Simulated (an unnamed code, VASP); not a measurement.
**Two plane-wave programs on Fe3CoGe4**

```xyz
8
Lattice="3.2940 1.9018 2.6904 -3.2940 1.9018 2.6904 0.0000 -3.8036 2.6904" Properties=species:S:1:pos:R:3 pbc="T T T"
Fe   -2.4176   -0.5158    4.3961
Fe    0.7621    2.3516    4.3961
Fe    1.6555   -1.8358    4.3961
Co    0.0000    0.0000    2.9486
Ge    2.2325    0.6065    3.6123
Ge   -0.5910   -2.2366    3.6123
Ge    0.0000    0.0000    5.3114
Ge   -1.6415    1.6302    3.6123
```

Alike in both runs: functional PBE; k mesh 8 × 8 × 8; occupations gaussian, width 0.1 eV; collinear spin.

The unnamed code relaxed the structure, and its values are those at the end. VASP's run is a single point on that final structure, the one shown.

```csv
,VASP,unnamed code
version,VASP 6.6.1,unnamed code
potentials or method,"VASP PAW PBE potentials, release 64 (Fe, Co, Ge_d)","scalar-relativistic, plane waves, PAW"
plane-wave cutoff (eV),600,420
valence electrons in the cell,89,121
```

The unnamed code gave:

| Property | Result |
| --- | --- |
| gap on the k mesh at the Fermi level (eV) | none |
| pressure (GPa) | 0.0 |
| rms of the force components (eV/Å) | 0.002 |
| net moment per atom (μB) | 0.40 |
| size of the moment on the site where the two differ most (μB) | 0.04 |

Problem. Which values does VASP return?

Solution. gap on the k mesh at the Fermi level (eV): none; pressure (GPa): 0.2; rms of the force components (eV/Å): 0.008; net moment per atom (μB): 0.40; size of the moment on the site where the two differ most (μB): 0.07.

Site moments also hang on the region over which each program counts them. A gap of «none» marks a metal or a gap that the smearing closes. VASP's potentials hold 89 valence electrons a cell and the unnamed code's 121, so a difference there can come from the potentials and not from the codes.

Time and hardware:

- unnamed code: 245 s of wall time on 4 threads of an Intel Xeon at 2.7 GHz, started by `dft run input.yaml --threads 4 --pin off --max-ram 8192MiB --backend cpu --events-out ev --progress --plain --runs-dir out`.

Each time is that of a single run on a host shared with other jobs, which can slow it. The unnamed code's time covers its whole relaxation, of 3 steps. The unnamed code was a development build.
